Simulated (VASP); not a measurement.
# SiC3 in VASP: further runs

The runs below take SiC3 through single point, with PBE.

All numbers are computed with VASP 6.6.1; they aren't measurements. Logs are shortened: lines on timing, memory, paths and dates and some standing lists are left out, and cuts for length are marked.

### 1 The cell of the first run

The structure is trigonal, space group R-3m (No. 166). Conventional cell: a = 5.632 Å, b = 5.632 Å, c = 9.984 Å, α = 90.00°, β = 90.00°, γ = 120.00°. Si (site symmetry 3m) has 3 C at 1.88 Å and 1 Si at 2.46 Å within 2.5 Å. Within 1.9 Å of C (site symmetry m) lie 2 C at 1.42 Å and 1 Si at 1.88 Å.

### 2 Single point, PBE

Input file INCAR:

```
  PREC = Accurate
  ENCUT = 520
  EDIFF = 1E-6
  ISMEAR = 0
  SIGMA = 0.1
  LREAL = F
  LASPH = T
  NELM = 80
  ALGO = Normal
  ISIF = 2
  LWAVE = F
  LCHARG = T
  GGA = PE
  LELF = T
  LVHAR = T
  NBANDS = 26
```

Input file KPOINTS:

```
Automatic mesh
0
Gamma
  3 3 3
```

Input file POSCAR:

```
SiC3
1.0
    2.8158357301      1.6257235168      3.3279791258
   -2.8158357301      1.6257235168      3.3279791258
    0.0000000000     -3.2514470335      3.3279791258
Si C
2 6
Direct
    0.6230388063      0.6230388063      0.6230388063
    0.3769611937      0.3769611937      0.3769611937
    0.7091980701      0.1459817851      0.1459817851
    0.8540182149      0.2908019299      0.8540182149
    0.1459817851      0.7091980701      0.1459817851
    0.2908019299      0.8540182149      0.8540182149
    0.1459817851      0.1459817851      0.7091980701
    0.8540182149      0.8540182149      0.2908019299
```

Potentials or basis: VASP PAW PBE potentials, release 64 (Si, C).

Launch:

```bash
> cat potpaw_PBE.64/Si/POTCAR potpaw_PBE.64/C/POTCAR > POTCAR
> mpirun -np 1 vasp_std > vasp.out
```

OUTCAR:

```text
PREC = Accurate
   ENCUT = 520
   EDIFF = 1E-6
   ISMEAR = 0
   LREAL = F
   LASPH = T
   NELM = 80
   ISIF = 2
   GGA = PE

 ion  position               nearest neighbor table
   1  0.623  0.623  0.623-   4 1.88   6 1.88   8 1.88   2 2.46
   2  0.377  0.377  0.377-   3 1.88   5 1.88   7 1.88   1 2.46
   3  0.709  0.146  0.146-   4 1.42   8 1.42   2 1.88
   4  0.854  0.291  0.854-   3 1.42   7 1.42   1 1.88
   5  0.146  0.709  0.146-   6 1.42   8 1.42   2 1.88
   6  0.291  0.854  0.854-   5 1.42   7 1.42   1 1.88
   7  0.146  0.146  0.709-   4 1.42   6 1.42   2 1.88
   8  0.854  0.854  0.291-   3 1.42   5 1.42   1 1.88

  LATTYP: Found a trigonal (rhomboedric) cell.
 ALAT       =     4.6526715846
 COS(alpha) =     0.2674456868

  Lattice vectors:

 A1 = (   2.8158357301,   1.6257235168,   3.3279791258)
 A2 = (  -2.8158357301,   1.6257235168,   3.3279791258)
 A3 = (   0.0000000000,  -3.2514470335,   3.3279791258)

Analysis of symmetry for initial positions (statically):
=====================================================================
 Subroutine PRICEL returns:
 Original cell was already a primitive cell.

 Routine SETGRP: Setting up the symmetry group for a
 trigonal (rhombohedral) supercell.

 Subroutine GETGRP returns: Found 12 space group operations
 (whereof 12 operations were pure point group operations)
 out of a pool of 12 trial point group operations.

The static configuration has the point symmetry D_3d.

Analysis of symmetry for dynamics (positions and initial velocities):
=====================================================================
 Subroutine PRICEL returns:
 Original cell was already a primitive cell.

 Routine SETGRP: Setting up the symmetry group for a
 trigonal (rhombohedral) supercell.

 Subroutine GETGRP returns: Found 12 space group operations
 (whereof 12 operations were pure point group operations)
 out of a pool of 12 trial point group operations.

The dynamic configuration has the point symmetry D_3d.

 Subroutine INISYM returns: Found 12 space group operations
 (whereof 12 operations are pure point group operations),
 and found     1 'primitive' translations

----------------------------------------------------------------------------------------

                                     Primitive cell

  volume of cell :      91.4083

  direct lattice vectors                    reciprocal lattice vectors
     2.815835730  1.625723517  3.327979126     0.177567176  0.102518457  0.100160885
    -2.815835730  1.625723517  3.327979126    -0.177567176  0.102518457  0.100160885
     0.000000000 -3.251447033  3.327979126     0.000000000 -0.205036914  0.100160885

  length of vectors
     4.652671585  4.652671585  4.652671585     0.228193644  0.228193644  0.228193644

  position of ions in fractional coordinates (direct lattice)
     0.623038806  0.623038806  0.623038806
     0.376961194  0.376961194  0.376961194
     0.709198070  0.145981785  0.145981785
     0.854018215  0.290801930  0.854018215
     0.145981785  0.709198070  0.145981785
     0.290801930  0.854018215  0.854018215
     0.145981785  0.145981785  0.709198070
     0.854018215  0.854018215  0.290801930

  ion indices of the primitive-cell ions
   primitive index   ion index
                 1           1
                 2           2
                 3           3
                 4           4
                 5           5
                 6           6
                 7           7
                 8           8

----------------------------------------------------------------------------------------

 KPOINTS: Automatic mesh

Automatic generation of k-mesh.
 Grid dimensions read from file:
 generate k-points for:    3    3    3

 Generating k-lattice:

  Cartesian coordinates                     Fractional coordinates (reciprocal lattice)
     0.059189059  0.034172819  0.033386962     0.333333333 -0.000000000 -0.000000000
    -0.059189059  0.034172819  0.033386962    -0.000000000  0.333333333 -0.000000000
     0.000000000 -0.068345638  0.033386962     0.000000000  0.000000000  0.333333333

  Length of vectors
     0.076064548  0.076064548  0.076064548

  Shift w.r.t. Gamma in fractional coordinates (k-lattice)
     0.000000000  0.000000000  0.000000000

 Subroutine IBZKPT returns following result:
 ===========================================

 Found      6 irreducible k-points:

 Following reciprocal coordinates:
            Coordinates               Weight
  0.000000  0.000000  0.000000      1.000000
  0.333333 -0.000000  0.000000      6.000000
  0.333333  0.333333  0.000000      6.000000
 -0.333333  0.333333  0.000000      6.000000
  0.333333  0.333333  0.333333      2.000000
 -0.333333  0.333333  0.333333      6.000000
   k-points           NKPTS =      6   k-points in BZ     NKDIM =      6   number of bands    NBANDS=     26
   number of dos      NEDOS =    301   number of ions     NIONS =      8
   total plane-waves  NPLWV =  46656
[... 40 lines left out ...]
   GGA     = PE    functional components
   LHFCALC =     F    Hartree Fock is set to
   AEXX    =    0.0000 exact exchange contribution
   IVDW    =     0    specifies the selected vdW correction
   LEPSILON=     F    determine dielectric tensor
   LRPA    =     F    only Hartree local field effects (RPA)
 non-spin polarized calculation
 Gauss-broadening in eV      SIGMA  =   0.10
  energy-cutoff  :      520.00
  volume of cell :       91.41
 maximum number of plane-waves:      2481
 NGX is ok and might be reduce to    36

 number of electron      31.9999999 magnetization

 Free energy of the ion-electron system (eV)
  ---------------------------------------------------
  ext. energy  EPLUGINS =         0.00000000
  ---------------------------------------------------
  free energy    TOTEN  =       -63.78947559 eV

  energy without entropy =      -63.78947559  energy(sigma->0) =      -63.78947559

 E-fermi :   4.7227     XC(G=0):  -9.9900

 val. band max:        4.2190540118   @ k =  -0.3333   0.3333   0.3333
 cond. band min:       5.7255456219   @ k =   0.0000   0.0000   0.0000
 fundamental gap:      1.5064916101
 Fermi energy:         4.7226682232

 k-point     1 :       0.0000    0.0000    0.0000
  band No.  band energies     occupation
      1     -12.3602      2.00000
      2      -8.7494      2.00000
      3      -8.7494      2.00000
      4      -5.6072      2.00000
      5      -5.6072      2.00000
      6      -5.5207      2.00000
[... 18 lines left out ...]
     25      12.2296      0.00000
     26      12.8811      0.00000

 k-point     2 :       0.3333   -0.0000    0.0000
  band No.  band energies     occupation
      1     -12.0449      2.00000
      2      -9.6532      2.00000
      3      -8.8373      2.00000
      4      -6.0948      2.00000
      5      -5.0902      2.00000
      6      -4.1626      2.00000
[... 18 lines left out ...]
     25      12.3463      0.00000
     26      12.8160      0.00000

 k-point     3 :       0.3333    0.3333    0.0000
  band No.  band energies     occupation
      1     -11.9688      2.00000
      2      -9.4374      2.00000
      3      -9.0448      2.00000
      4      -6.5686      2.00000
      5      -4.9874      2.00000
      6      -3.7451      2.00000
[... 18 lines left out ...]
     25      12.6508      0.00000
     26      13.9168      0.00000

 k-point     4 :      -0.3333    0.3333    0.0000
  band No.  band energies     occupation
      1     -11.8063      2.00000
      2      -9.6620      2.00000
      3      -9.4039      2.00000
      4      -5.8287      2.00000
      5      -5.4497      2.00000
      6      -2.9303      2.00000
[... 18 lines left out ...]
     25      12.5541      0.00000
     26      13.0881      0.00000

 k-point     5 :       0.3333    0.3333    0.3333
  band No.  band energies     occupation
      1     -12.1088      2.00000
      2      -8.8343      2.00000
      3      -8.8343      2.00000
      4      -5.7709      2.00000
      5      -5.7709      2.00000
      6      -5.2944      2.00000
[... 18 lines left out ...]
     25      12.4291      0.00000
     26      14.3548      0.00000

 k-point     6 :      -0.3333    0.3333    0.3333
  band No.  band energies     occupation
      1     -11.8568      2.00000
      2      -9.5802      2.00000
      3      -8.9823      2.00000
      4      -6.4970      2.00000
      5      -5.1615      2.00000
      6      -3.7441      2.00000
[... 18 lines left out ...]
     25      12.8372      0.00000
     26      13.2624      0.00000

------------------------ aborting loop because EDIFF is reached ----------------------------------------

  FORCE on cell =-STRESS in cart. coord.  units (eV):
  Direction    XX          YY          ZZ          XY          YZ          ZX
  --------------------------------------------------------------------------------------
  -------------------------------------------------------------------------------------
  Total        0.0363990      0.0363990      0.0130140      0.0000000      0.0000000      0.0000000
  in kB        0.6379902      0.6379902      0.2281060      0.0000000      0.0000000      0.0000000
  external PRESSURE =       0.5013621 kB  Pullay stress =       0.0000000 kB

 VOLUME and BASIS-vectors are now :
 -----------------------------------------------------------------------------
  energy-cutoff  :      520.00
  volume of cell :       91.41
      direct lattice vectors                 reciprocal lattice vectors
     2.815835730  1.625723517  3.327979126     0.177567176  0.102518457  0.100160885
    -2.815835730  1.625723517  3.327979126    -0.177567176  0.102518457  0.100160885
     0.000000000 -3.251447033  3.327979126     0.000000000 -0.205036914  0.100160885

 POSITION                                       TOTAL-FORCE (eV/Angst)
 -----------------------------------------------------------------------------------
      0.00000      0.00000      6.22038         0.000000      0.000000      0.091556
      0.00000      0.00000      3.76356         0.000000     -0.000000     -0.091556
      1.58592      0.91563      3.33185        -0.080592     -0.046530      0.005062
      1.58592     -0.91563      6.65209        -0.080592      0.046530     -0.005062
     -1.58592      0.91563      3.33185         0.080592     -0.046530      0.005062
     -1.58592     -0.91563      6.65209         0.080592      0.046530     -0.005062
      0.00000     -1.83127      3.33185         0.000000      0.093059      0.005062
      0.00000      1.83127      6.65209         0.000000     -0.093059     -0.005062
 -----------------------------------------------------------------------------------
    total drift:                                0.000000     -0.000000      0.000000

  FREE ENERGIE OF THE ION-ELECTRON SYSTEM (eV)
  ---------------------------------------------------
  free  energy   TOTEN  =       -63.7894755914 eV

  energy  without entropy=      -63.7894755914  energy(sigma->0) =      -63.78947559
```

It took 18 s on 1 thread of Intel Xeon 6975P-C (Granite Rapids), shared host; peak memory 0.19 GiB.

What came out:

```yaml
Free_energy: -63.7895 eV
Pressure: 0.1 GPa
Largest_force: 0.093 eV/Å
Band_gap_on_the_k_mesh: 1.51 eV (least direct gap 2.11 eV)
```

Forces on the atoms (eV/Å):
```
Si   0.000  0.000  0.092
Si   0.000  0.000 -0.092
C   -0.081 -0.047  0.005
C   -0.081  0.047 -0.005
C    0.081 -0.047  0.005
C    0.081  0.047 -0.005
C    0.000  0.093  0.005
C    0.000 -0.093 -0.005
```

Levels at points of the mesh, in eV from the valence-band top:
| k point | band 14 | band 15 | band 16 | band 17 | band 18 | band 19 |
| --- | --- | --- | --- | --- | --- | --- |
| (0.00, 0.00, 0.00) | -2.21 | -0.60 | -0.60 | 1.51 | 1.51 | 4.45 |

Caveat: the k points lie up to 0.48 Å⁻¹ apart. A k mesh can miss the band edges.

### 3 Single point, PBE

This run uses another cell than the first one, of 11.46 Å³/atom.

Input file INCAR:

```
PREC = Accurate ; ENCUT = 520
EDIFF = 1E-6 ; ISMEAR = 0
SIGMA = 0.2 ; LREAL = False
LASPH = True ; NELM = 60
ALGO = Normal ; ISIF = 2
LWAVE = False ; LCHARG = False
GGA = PE ; NBANDS = 26
```

Input file KPOINTS:

```
regular mesh
0
Gamma
  4 4 4
```

Input file POSCAR:

```
SiC3
1.0
    2.8152749753      1.6253997634      3.3379972725
   -2.8152749753      1.6253997634      3.3379972725
    0.0000000000     -3.2507995312      3.3379972703
Si C
2 6
Direct
    0.6227292568      0.6227292568      0.6227292568
    0.3772707432      0.3772707432      0.3772707432
    0.7091408619      0.1460718280      0.1460718280
    0.8539281720      0.2908591381      0.8539281720
    0.1460718280      0.7091408619      0.1460718280
    0.2908591381      0.8539281720      0.8539281720
    0.1460718280      0.1460718280      0.7091408619
    0.8539281720      0.8539281720      0.2908591381
```

Potentials or basis: VASP PAW PBE potentials, release 64 (Si, C).

Launch:

```bash
> cat potpaw_PBE.64/Si/POTCAR potpaw_PBE.64/C/POTCAR > POTCAR
> mpirun -np 1 vasp_std > vasp.out
```

It took 35 s on 1 thread of Intel Xeon 6975P-C (Granite Rapids), shared host; peak memory 0.2 GiB.

Results (log left out):

```yaml
Free_energy: -63.7686 eV
Pressure: 0.1 GPa
Largest_force: 0.031 eV/Å
Band_gap_on_the_k_mesh: 0.91 eV (least direct gap 1.74 eV)
```

Forces in eV/Å, atoms in the order of the input:
```
Si   0.000  0.000 -0.008
Si   0.000  0.000  0.008
C   -0.026 -0.015  0.002
C   -0.026  0.015 -0.002
C    0.026 -0.015  0.002
C    0.026  0.015 -0.002
C    0.000  0.030  0.002
C    0.000 -0.030 -0.002
```

Stress tensor (GPa, compression positive):
```
 0.26  0.00  0.00
 0.00  0.26  0.00
 0.00  0.00 -0.30
```

Levels at points of the mesh, in eV from the valence-band top:
```
           k point  band 13  band 14  band 15  band 16  band 17  band 18  band 19  band 20
(0.00, 0.00, 0.00)    -2.81    -2.81    -1.19    -1.19     0.91     0.91     3.87     4.01
(0.50, 0.00, 0.00)    -3.71    -2.86    -2.60    -1.60     2.98     3.10     3.67     5.46
(0.50, 0.50, 0.00)    -3.69    -2.39    -0.93     0.00     1.74     1.99     4.97     5.55
(0.50, 0.50, 0.50)    -2.64    -0.95    -0.77    -0.77     2.32     2.32     3.36     4.33
```

### 4 Single point, PBE

Input file INCAR:

```
SYSTEM = SiC3
PREC = Accurate ; ENCUT = 520
EDIFF = 1E-6 ; ISMEAR = 0
SIGMA = 0.1 ; LREAL = .FALSE.
LASPH = .TRUE. ; NELM = 100
ALGO = Normal ; ISIF = 2
LWAVE = .FALSE. ; LCHARG = .TRUE.
GGA = PE ; LELF = .TRUE.
LVHAR = .TRUE. ; NBANDS = 26
```

Input file KPOINTS:

```
Automatic mesh
0
G
  3 3 3
  0 0 0
```

Input file POSCAR:

```
SiC3
1.0
    2.8083477973      1.6248925158      3.3203284131
   -2.8227223628      1.6260414258      3.3321023109
   -0.0061987077     -3.2516066952      3.3264644086
Si C
2 6
Direct
    0.6235442678      0.6237312807      0.6235850529
    0.3764255112      0.3762544801      0.3763994142
    0.7092065845      0.1461088118      0.1465394938
    0.8539090334      0.2910229269      0.8544604833
    0.1460983752      0.7089733396      0.1455543059
    0.2908116037      0.8539112579      0.8534546838
    0.1457849153      0.1460858878      0.7090132758
    0.8542197088      0.8539120149      0.2909932903
```

Launch:

```bash
> cat potpaw_PBE.64/Si/POTCAR potpaw_PBE.64/C/POTCAR > POTCAR
> mpirun -np 1 vasp_std > vasp.out
```

It took 43 s on 1 thread of Intel Xeon 6975P-C (Granite Rapids), shared host; peak memory 0.19 GiB.

The run converged. Its results:

| Quantity | Value |
| --- | --- |
| Free energy | -63.7901 eV |
| Pressure | 0.0 GPa |
| Largest force | 0.066 eV/Å |
| Band gap on the k mesh | 1.48 eV (least direct gap 2.12 eV) |

Forces on the atoms (eV/Å):
```
Si   0.002 -0.001 -0.006
Si   0.000  0.001  0.007
C   -0.047 -0.032 -0.009
C   -0.051  0.042  0.005
C    0.048 -0.038 -0.005
C    0.048  0.027  0.008
C    0.007  0.060  0.000
C   -0.008 -0.060  0.000
```

Stress tensor (GPa, compression positive):
```
 0.14  0.05  0.07
 0.05  0.12 -0.01
 0.07 -0.01 -0.11
```

Levels at points of the mesh, in eV from the valence-band top:
```
           k point  band 14  band 15  band 16  band 17  band 18  band 19
(0.00, 0.00, 0.00)    -2.23    -0.64    -0.64     1.48     1.49     4.40
```

Caveat: the k points lie up to 0.48 Å⁻¹ apart. A k mesh can miss the band edges.

### 5 Single point, PBE

Input file INCAR:

```
ALGO     = Normal         # electronic algorithm
EDIFF    = 1E-7           # SCF threshold, eV
ENCUT    = 520            # plane-wave cutoff, eV
GGA      = PE             # functional
ISIF     = 2              # what is computed and relaxed
ISMEAR   = 0              # smearing method
LASPH    = T              # aspherical terms in the spheres
LCHARG   = T              # write CHGCAR
LELF     = T              # ELF
LREAL    = F              # projectors in reciprocal space
LVHAR    = T            
LWAVE    = F              # write WAVECAR
NBANDS   = 26             # bands
NELM     = 80             # most SCF steps
PREC     = Accurate       # precision mode
SIGMA    = 0.02           # smearing width, eV
```

Input file KPOINTS:

```
k-points
0
Gamma
  6 6 6
```

Input file POSCAR:

```
SiC3
1.0
    2.8158357301      1.6257235168      3.3279791258
   -2.8158357301      1.6257235168      3.3279791258
    0.0000000000     -3.2514470335      3.3279791258
Si C
2 6
Direct
    0.6230388063      0.6230388063      0.6230388063
    0.3769611937      0.3769611937      0.3769611937
    0.7091980701      0.1459817851      0.1459817851
    0.8540182149      0.2908019299      0.8540182149
    0.1459817851      0.7091980701      0.1459817851
    0.2908019299      0.8540182149      0.8540182149
    0.1459817851      0.1459817851      0.7091980701
    0.8540182149      0.8540182149      0.2908019299
```

Launch:

```bash
> cat potpaw_PBE.64/Si/POTCAR potpaw_PBE.64/C/POTCAR > POTCAR
> mpirun -np 1 vasp_std > vasp.out
```

Wall time 90 s (1 thread of Intel Xeon 6975P-C (Granite Rapids), shared host); peak memory 0.22 GiB.

The run converged. Its results:

```yaml
Free_energy: -63.7746 eV
Pressure: 0.1 GPa
Largest_force: 0.052 eV/Å
Band_gap_on_the_k_mesh: 0.90 eV (least direct gap 1.75 eV)
```

Forces in eV/Å, atoms in the order of the input:
```
Si   0.000  0.000 -0.001
Si   0.000  0.000  0.001
C   -0.045 -0.026  0.003
C   -0.045  0.026 -0.003
C    0.045 -0.026  0.003
C    0.045  0.026 -0.003
C    0.000  0.052  0.003
C    0.000 -0.052 -0.003
```

Stress tensor (GPa, compression positive):
```
 0.23  0.00  0.00
 0.00  0.23  0.00
 0.00  0.00 -0.10
```

Levels at points of the mesh, in eV from the valence-band top:
```tsv
k point	band 13	band 14	band 15	band 16	band 17	band 18	band 19	band 20
(0.00, 0.00, 0.00)	-2.82	-2.82	-1.21	-1.21	0.90	0.90	3.84	3.99
(0.50, 0.00, 0.00)	-3.72	-2.87	-2.61	-1.63	2.97	3.10	3.66	5.45
(0.50, 0.50, 0.00)	-3.71	-2.39	-0.94	0.00	1.75	1.97	4.95	5.55
(0.50, 0.50, 0.50)	-2.65	-0.95	-0.79	-0.79	2.31	2.31	3.36	4.32
```

### 6 Summary

```csv
cell,k mesh,smearing,gap on the mesh (eV),pressure (GPa),largest force (eV/Å)
"a = 4.653 Å, angles 74.5°, 8 atoms, atomic positions A",3 × 3 × 3,gaussian 0.1 eV,1.51,0.1,0.09
"a = 4.659 Å, angles 74.3°, 8 atoms, atomic positions B",4 × 4 × 4,gaussian 0.2 eV,0.91,0.1,0.03
"a = 4.642, b = 4.660, c = 4.652 Å, angles 74.4, 74.6, 74.5°, 8 atoms, atomic positions C",3 × 3 × 3,gaussian 0.1 eV,1.48,0.0,0.07
"a = 4.653 Å, angles 74.5°, 8 atoms, atomic positions A",6 × 6 × 6,gaussian 0.02 eV,0.90,0.1,0.05
```

Alike in all rows: task single point; level PBE; potentials or basis VASP PAW PBE potentials, release 64 (Si, C); no spin polarisation; cutoff (eV) 520.

Caveats: some runs use coarse meshes.

Total energies depend on the potentials used, so only differences within one code and one set of settings carry meaning.
